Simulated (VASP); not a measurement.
# TiTe2 in VASP: further runs

Runs on TiTe2. Level: PBE. Tasks: single point.

All numbers are computed with VASP 6.6.1; they aren't measurements. Logs are shortened: lines on timing, memory, paths and dates and some standing lists are left out, and cuts for length are marked.

### 1 The cell of the first run

The cell holds a slab with vacuum, 3 atoms: a = 3.678 Å, b = 3.678 Å, c = 27.049 Å, α = 90.00°, β = 90.00°, γ = 120.00°.

### 2 Single point, PBE

File INCAR:

```
  PREC = Accurate
  ENCUT = 400
  EDIFF = 1E-6
  ISMEAR = 0
  SIGMA = 0.05
  LREAL = F
  LASPH = T
  NELM = 120
  ALGO = Normal
  ISIF = 2
  LWAVE = F
  LCHARG = T
  LDIPOL = T
  IDIPOL = 3
  DIPOL = 0.5 0.5 0.500
  GGA = PE
  LELF = T
  LVHAR = T
  LVACPOTAV = T
  NBANDS = 19
  GGA_COMPAT = F
  NELMDL = -8
```

File KPOINTS:

```
regular mesh
0
Gamma
  12 12 1
```

File POSCAR:

```
TiTe2
1.0
    3.6780470220      0.0000000000      0.0000000000
   -1.8390235110      3.1852821570      0.0000000000
    0.0000000000      0.0000000000     27.0494799520
Te Ti
2 1
Direct
    0.3333333333      0.6666666667      0.4348464373
    0.6666666667      0.3333333333      0.5651535627
    0.0000000000      0.0000000000      0.5000000000
```

Potentials or basis: VASP PAW PBE potentials, release 64 (Te, Ti_sv).

Started as:

```sh
$ cat potpaw_PBE.64/Te/POTCAR potpaw_PBE.64/Ti_sv/POTCAR > POTCAR
$ mpirun -np 1 vasp_std > vasp.out
```

OUTCAR:

```text
PREC = Accurate
   ENCUT = 400
   EDIFF = 1E-6
   ISMEAR = 0
   LREAL = F
   LASPH = T
   NELM = 120
   ISIF = 2
   GGA = PE
   NELMDL = -8

 ion  position               nearest neighbor table
   1  0.333  0.667  0.435-   3 2.76   3 2.76   3 2.76
   2  0.667  0.333  0.565-   3 2.76   3 2.76   3 2.76
   3  0.000  0.000  0.500-   1 2.76   2 2.76   1 2.76   2 2.76   2 2.76   1 2.76

  LATTYP: Found a hexagonal cell.
 ALAT       =     3.6780470220
 C/A-ratio  =     7.3543050946

  Lattice vectors:

 A1 = (   3.6780470220,   0.0000000000,   0.0000000000)
 A2 = (  -1.8390235110,   3.1852821570,   0.0000000000)
 A3 = (   0.0000000000,   0.0000000000,  27.0494799520)

Analysis of symmetry for initial positions (statically):
=====================================================================
 Subroutine PRICEL returns:
 Original cell was already a primitive cell.

 Routine SETGRP: Setting up the symmetry group for a
 hexagonal supercell.

 Subroutine GETGRP returns: Found 12 space group operations
 (whereof 12 operations were pure point group operations)
 out of a pool of 24 trial point group operations.

The static configuration has the point symmetry D_3d.

Analysis of symmetry for dynamics (positions and initial velocities):
=====================================================================
 Subroutine PRICEL returns:
 Original cell was already a primitive cell.

 Routine SETGRP: Setting up the symmetry group for a
 hexagonal supercell.

 Subroutine GETGRP returns: Found 12 space group operations
 (whereof 12 operations were pure point group operations)
 out of a pool of 24 trial point group operations.

The dynamic configuration has the point symmetry D_3d.

 Subroutine INISYM returns: Found 12 space group operations
 (whereof 12 operations are pure point group operations),
 and found     1 'primitive' translations

----------------------------------------------------------------------------------------

                                     Primitive cell

  volume of cell :     316.9014

  direct lattice vectors                    reciprocal lattice vectors
     3.678047022  0.000000000  0.000000000     0.271883419  0.156971965  0.000000000
    -1.839023511  3.185282157  0.000000000     0.000000000  0.313943930  0.000000000
     0.000000000  0.000000000 27.049479952     0.000000000  0.000000000  0.036969287

  length of vectors
     3.678047022  3.678047022 27.049479952     0.313943930  0.313943930  0.036969287

  position of ions in fractional coordinates (direct lattice)
     0.333333333  0.666666667  0.434846437
     0.666666667  0.333333333  0.565153563
     0.000000000  0.000000000  0.500000000

  ion indices of the primitive-cell ions
   primitive index   ion index
                 1           1
                 2           2
                 3           3

----------------------------------------------------------------------------------------

 KPOINTS: regular mesh

Automatic generation of k-mesh.
 Grid dimensions read from file:
 generate k-points for:   12   12    1

 Generating k-lattice:

  Cartesian coordinates                     Fractional coordinates (reciprocal lattice)
     0.022656952  0.013080997  0.000000000     0.083333333  0.000000000  0.000000000
     0.000000000  0.026161994  0.000000000     0.000000000  0.083333333  0.000000000
     0.000000000  0.000000000  0.036969287     0.000000000  0.000000000  1.000000000

  Length of vectors
     0.026161994  0.026161994  0.036969287

  Shift w.r.t. Gamma in fractional coordinates (k-lattice)
     0.000000000  0.000000000  0.000000000

 Subroutine IBZKPT returns following result:
 ===========================================

 Found     19 irreducible k-points:

 Following reciprocal coordinates:
            Coordinates               Weight
  0.000000  0.000000  0.000000      1.000000
  0.083333 -0.000000  0.000000      6.000000
  0.166667  0.000000  0.000000      6.000000
  0.250000 -0.000000  0.000000      6.000000
  0.333333  0.000000  0.000000      6.000000
  0.416667 -0.000000  0.000000      6.000000
[... 11 lines left out ...]
  0.333333  0.250000  0.000000     12.000000
  0.333333  0.333333  0.000000      2.000000
   k-points           NKPTS =     19   k-points in BZ     NKDIM =     19   number of bands    NBANDS=     19
   number of dos      NEDOS =    301   number of ions     NIONS =      3
   total plane-waves  NPLWV = 103680
   dimension x,y,z NGX =    24 NGY =   24 NGZ =  180
   dimension x,y,z NGXF=    48 NGYF=   48 NGZF=  360
   ions per type =               2   1
   NGX,Y,Z   is equivalent  to a cutoff of  10.85, 10.85, 11.06 a.u.
   NGXF,Y,Z  is equivalent  to a cutoff of  21.70, 21.70, 22.13 a.u.
 SYSTEM =  unknown system
   PREC   = accura    normal or accurate (medium, high low for compatibility)
   ISTART =      0    job   : 0-new  1-cont  2-samecut
   ICHARG =      2    charge: 1-file 2-atom 10-const
   ISPIN  =      1    spin polarized calculation?
   LNONCOLLINEAR =      F non collinear calculations
   LSORBIT =      F    spin-orbit coupling
   LASPH  =      T    aspherical Exc in radial PAW
   ENCUT  =  400.0 eV  29.40 Ry    5.42 a.u.   6.00  6.00 44.11*2*pi/ulx,y,z
   NELM   =    120;   NELMIN=  2; NELMDL= -8     # of ELM steps
   EDIFF  = 0.1E-05   stopping-criterion for ELM
   LREAL  =      F    real-space projection
   EDIFFG = 0.1E-04   stopping-criterion for IOM
   NSW    =      0    number of steps for IOM
   IBRION =     -1    ionic relax: 0-MD 1-quasi-New 2-CG
   NFREE  =      0    steps in history (QN), initial steepest desc. (CG)
   ISIF   =      2    stress and relaxation
   ISYM   =      2    0-nonsym 1-usesym 2-fastsym
   POTIM  = 0.5000    time-step for ionic-motion
   TEBEG  =    0.0;   TEEND  =   0.0 temperature during run
   PSTRESS=    0.0 pullay stress
   NELECT =      24.0000    total number of electrons
   NUPDOWN=      -1.0000    fix difference up-down
   EMIN   =  10.00;   EMAX   =-10.00  energy-range for DOS
   EFERMI =   0.00;   METHOD = LEGACY
   ISMEAR =     0;   SIGMA  =   0.05  broadening in eV -4-tet -1-fermi 0-gaus
   EFERMI_NEDOS =   21; number of points for ismear=-14 and -15
   IALGO  =     38    algorithm
   IMIX   =      4    mixing-type and parameters
     AMIX     =   0.40;   BMIX     =  1.00
     AMIX_MAG =   1.60;   BMIX_MAG =  1.00
  volume/ion in A,a.u.               =     105.63       712.85
  Fermi-wavevector in a.u.,A,eV,Ry     =   0.692634  1.308889  6.527286  0.479742
  Thomas-Fermi vector in A             =   1.774622
   LORBIT       =      0    0 simple, 1 ext, 2 COOP (PROOUT), +10 PAW based schemes
   GGA     = PE    functional components
   LHFCALC =     F    Hartree Fock is set to
   AEXX    =    0.0000 exact exchange contribution
   IVDW    =     0    specifies the selected vdW correction
   LEPSILON=     F    determine dielectric tensor
   LRPA    =     F    only Hartree local field effects (RPA)
 non-spin polarized calculation
 Gauss-broadening in eV      SIGMA  =   0.05
  energy-cutoff  :      400.00
  volume of cell :      316.90
 maximum number of plane-waves:      5819
 NGX is ok and might be reduce to    24

 dipolmoment           0.000000      0.000000      0.000000 electrons x Angstroem

 number of electron      23.9999984 magnetization

 dipolmoment           0.000000      0.000000     -0.000000 electrons x Angstroem

 Free energy of the ion-electron system (eV)
  ---------------------------------------------------
  ext. energy  EPLUGINS =         0.00000000
  ---------------------------------------------------
  free energy    TOTEN  =       -16.16589428 eV

  energy without entropy =      -16.16433788  energy(sigma->0) =      -16.16511608

 E-fermi :  -1.8620     XC(G=0):  -2.9022

 val. band max:       -1.8888059522   @ k =   0.3333   0.0000   0.0000
 cond. band min:      -1.8141251619   @ k =   0.0833  -0.0000   0.0000
 fundamental gap:      0.0746807903
 Fermi energy:        -1.8619851473

 k-point     1 :       0.0000    0.0000    0.0000
  band No.  band energies     occupation
      1     -59.2262      2.00000
      2     -35.4841      2.00000
      3     -35.4841      2.00000
      4     -35.4640      2.00000
      5     -14.0443      2.00000
      6     -13.2411      2.00000
[... 11 lines left out ...]
     18       2.2486      0.00000
     19       2.5640      0.00000

 k-point     2 :       0.0833   -0.0000    0.0000
  band No.  band energies     occupation
      1     -59.2261      2.00000
      2     -35.4877      2.00000
      3     -35.4849      2.00000
      4     -35.4632      2.00000
      5     -13.9616      2.00000
      6     -13.1837      2.00000
[... 11 lines left out ...]
     18       2.3872      0.00000
     19       2.6706      0.00000

 k-point     3 :       0.1667    0.0000    0.0000
  band No.  band energies     occupation
      1     -59.2253      2.00000
      2     -35.4977      2.00000
      3     -35.4872      2.00000
      4     -35.4609      2.00000
      5     -13.7211      2.00000
      6     -13.0192      2.00000
[... 11 lines left out ...]
     18       2.7057      0.00000
     19       2.9736      0.00000

 k-point     4 :       0.2500   -0.0000    0.0000
  band No.  band energies     occupation
      1     -59.2244      2.00000
      2     -35.5114      2.00000
      3     -35.4904      2.00000
      4     -35.4577      2.00000
      5     -13.3489      2.00000
      6     -12.7726      2.00000
[... 297 lines left out ...]
     18       3.6632      0.00000
     19       3.6993      0.00000

 k-point    18 :       0.3333    0.2500    0.0000
  band No.  band energies     occupation
      1     -59.2220      2.00000
      2     -35.5285      2.00000
      3     -35.5128      2.00000
      4     -35.4503      2.00000
      5     -12.1266      2.00000
      6     -12.0748      2.00000
[... 11 lines left out ...]
     18       3.3068      0.00000
     19       3.9468      0.00000

 k-point    19 :       0.3333    0.3333    0.0000
  band No.  band energies     occupation
      1     -59.2219      2.00000
      2     -35.5217      2.00000
      3     -35.5217      2.00000
      4     -35.4499      2.00000
      5     -12.0351      2.00000
      6     -12.0351      2.00000
[... 11 lines left out ...]
     18       3.1904      0.00000
     19       4.3613      0.00000

------------------------ aborting loop because EDIFF is reached ----------------------------------------

  FORCE on cell =-STRESS in cart. coord.  units (eV):
  Direction    XX          YY          ZZ          XY          YZ          ZX
  --------------------------------------------------------------------------------------
  -------------------------------------------------------------------------------------
  Total        1.0115390      1.0115390      0.3909914      0.0000000     -0.0000000      0.0000000
  in kB        5.1140985      5.1140985      1.9767590      0.0000000     -0.0000000      0.0000000
  external PRESSURE =       4.0683187 kB  Pullay stress =       0.0000000 kB

 VOLUME and BASIS-vectors are now :
 -----------------------------------------------------------------------------
  energy-cutoff  :      400.00
  volume of cell :      316.90
      direct lattice vectors                 reciprocal lattice vectors
     3.678047022  0.000000000  0.000000000     0.271883419  0.156971965  0.000000000
    -1.839023511  3.185282157  0.000000000     0.000000000  0.313943930  0.000000000
     0.000000000  0.000000000 27.049479952     0.000000000  0.000000000  0.036969287

 POSITION                                       TOTAL-FORCE (eV/Angst)
 -----------------------------------------------------------------------------------
     -0.00000      2.12352     11.76237         0.000000     -0.000000     -0.133556
      1.83902      1.06176     15.28711        -0.000000      0.000000      0.133556
      0.00000      0.00000     13.52474        -0.000000      0.000000      0.000000
 -----------------------------------------------------------------------------------
    total drift:                                0.000000     -0.000000     -0.000000

  FREE ENERGIE OF THE ION-ELECTRON SYSTEM (eV)
  ---------------------------------------------------
  free  energy   TOTEN  =       -16.1658942796 eV

  energy  without entropy=      -16.1643378767  energy(sigma->0) =      -16.16511608

 vacuum level on the upper side and lower side of the slab         2.926         2.926
```

Run time: 93 s. Hardware: 1 thread of Intel Xeon 8481C, shared host; peak memory 0.33 GiB.

What came out:

| Item | Value |
| --- | --- |
| Free energy | -16.1659 eV |
| Largest force | 0.134 eV/Å |
| Band gap on the k mesh | zero (bands 12 and 13 overlap by 0.68 eV) |

Forces in eV/Å, atoms in the order of the input:
```
Te   0.000  0.000 -0.134
Te   0.000  0.000  0.134
Ti   0.000  0.000  0.000
```

Caveat: spin-orbit coupling is left out, which moves the levels of the heavy elements.

### 3 Single point, PBE

This run uses another cell than the first one.

File INCAR:

```
ALGO = Normal ; DIPOL = 0.5 0.5 0.500
EDIFF = 1E-6 ; ENCUT = 400
GGA = PE ; GGA_COMPAT = F
IDIPOL = 3 ; ISIF = 2
ISMEAR = 0 ; LASPH = T
LCHARG = F ; LDIPOL = T
LREAL = F ; LWAVE = F
NBANDS = 19 ; NELM = 120
NELMDL = -8 ; PREC = Accurate
SIGMA = 0.05
```

File KPOINTS:

```
k-points
0
Gamma
  6 6 1
```

File POSCAR:

```
TiTe2
1.0
    3.7544240630      0.0000000000      0.0000000000
   -1.8772120310      3.2514266150      0.0000000000
    0.0000000000      0.0000000000     26.9678955750
Te Ti
2 1
Direct
    0.3333333333      0.6666666667      0.4354056423
    0.6666666667      0.3333333333      0.5645943577
    0.0000000000      0.0000000000      0.5000000000
```

Potentials or basis: VASP PAW PBE potentials, release 64 (Te, Ti_sv).

Started as:

```sh
$ cat potpaw_PBE.64/Te/POTCAR potpaw_PBE.64/Ti_sv/POTCAR > POTCAR
$ mpirun -np 1 vasp_std > vasp.out
```

It took 56 s on 1 thread of Intel Xeon 8481C, shared host; peak memory 0.31 GiB.

It converged, with:

```
Free energy            : -16.1629 eV
Largest force          : 0.052 eV/Å
Band gap on the k mesh : zero (bands 12 and 13 overlap by 0.54 eV)
```

Forces on the atoms (eV/Å):
```
Te   0.000  0.000  0.052
Te   0.000  0.000 -0.052
Ti   0.000  0.000  0.000
```

Levels at points of the mesh, in eV from the Fermi level:
| k point | band 8 | band 9 | band 10 | band 11 | band 12 | band 13 | band 14 | band 15 | band 16 | band 17 |
| --- | --- | --- | --- | --- | --- | --- | --- | --- | --- | --- |
| (0.00, 0.00, 0.00) | -1.35 | -1.35 | -1.30 | 0.52 | 0.52 | 0.60 | 1.27 | 1.27 | 3.48 | 3.48 |
| (0.50, 0.00, 0.00) | -3.85 | -2.17 | -1.64 | -1.63 | -0.52 | -0.02 | 1.29 | 1.61 | 3.08 | 3.12 |

Caveat: spin-orbit coupling is left out, which moves the levels of the heavy elements.

The gap in the log of VASP goes by the Fermi energy; the results here count the filled bands.